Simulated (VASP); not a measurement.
**La: single point with r2SCAN**

Crystal: La.

```
La
1.0
     3.75232    0.00000    0.00000
    -1.87616    3.24960    0.00000
     0.00000    0.00000   12.14258
La
4
Direct
  0.00000 0.00000 0.00000
  0.00000 0.00000 0.50000
  0.33333 0.66667 0.75000
  0.66667 0.33333 0.25000
```

```json
{
 "Program": "VASP 6.6.1",
 "Task": "single point",
 "Functional": "r2SCAN",
 "Potentials or basis": "VASP PAW PBE potentials, release 64 (La)",
 "Cutoff": "520 eV",
 "k mesh": "7 × 7 × 2",
 "Occupations": "fermi-dirac, width 0.05 eV",
 "Spin": "no spin polarisation"
}
```

```json
{
 "Pressure": "0.1 GPa",
 "Band gap on the k mesh": "zero (bands 22 and 23 overlap by 1.09 eV)"
}
```

Levels at points of the mesh, in eV from the Fermi level:
| k point | band 19 | band 20 | band 21 | band 22 | band 23 | band 24 | band 25 | band 26 |
| --- | --- | --- | --- | --- | --- | --- | --- | --- |
| (0.00, 0.00, 0.00) | -1.90 | -1.79 | 0.55 | 0.70 | 1.43 | 1.43 | 1.51 | 1.52 |
| (0.00, 0.00, 0.50) | -1.70 | -1.70 | 0.93 | 0.93 | 1.36 | 1.36 | 1.50 | 1.50 |

Run time: 4.9 min on 1 thread of Intel(R) Xeon(R) 6975P-C (Granite Rapids) (shared host), peak memory 0.3 GiB.

Caveat: the PAW data sets were made with another functional, which shifts forces and pressure a little; spin-orbit coupling is left out, which moves the levels of the heavy elements.
